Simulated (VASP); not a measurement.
Runs of VASP 6.6.1 on Mg. The structure is cubic, space group Fd-3m (No. 227). Conventional cell: a = 6.855 Å, b = 6.855 Å, c = 6.855 Å, α = 90.00°, β = 90.00°, γ = 90.00°. Within 3.9 Å of Mg (site symmetry -43m) lie 4 Mg at 2.97 Å. This isn't the form of Mg at room conditions, which is hcp.

| task | level | potentials or basis | spin | gap on the mesh (eV) | pressure (GPa) |
| --- | --- | --- | --- | --- | --- |
| electric field gradients | PBEsol | VASP PAW PBE potentials, release 64 (Mg) | off | none | -0.4 |
| single point | PBE | VASP PAW PBE potentials, release 64 (Mg) | off | none | 0.0 |
| electric field gradients | LDA | VASP PAW LDA potentials, release 64 (Mg) | off | none | (a) |
| single point | PBEsol | VASP PAW PBE potentials, release 64 (Mg) | collinear | none | -0.4 |

Alike in all rows: cell as given; k mesh 9 × 9 × 9; cutoff (eV) 520; smearing fermi-dirac 0.08 eV.

Problem. Estimate the missing entries.

Solution. (a) -0.9.

Caveats: the PAW data sets were made with another functional, which shifts forces and pressure a little (at least some runs).

A gap of «none» marks levels without a gap at the run's occupations.

Run times: 4 timed runs behind this (inputs of 2 atoms) took 17 to 55 s of wall time each, on one MPI rank of AMD EPYC 7R13 (Zen 3). Of these: PBE single point, 17 s; PBEsol single point, 55 s. Launch command: `mpirun -np 1 vasp_std > vasp.out`. This isn't a like-for-like benchmark. The hosts were shared, so the times are rough.
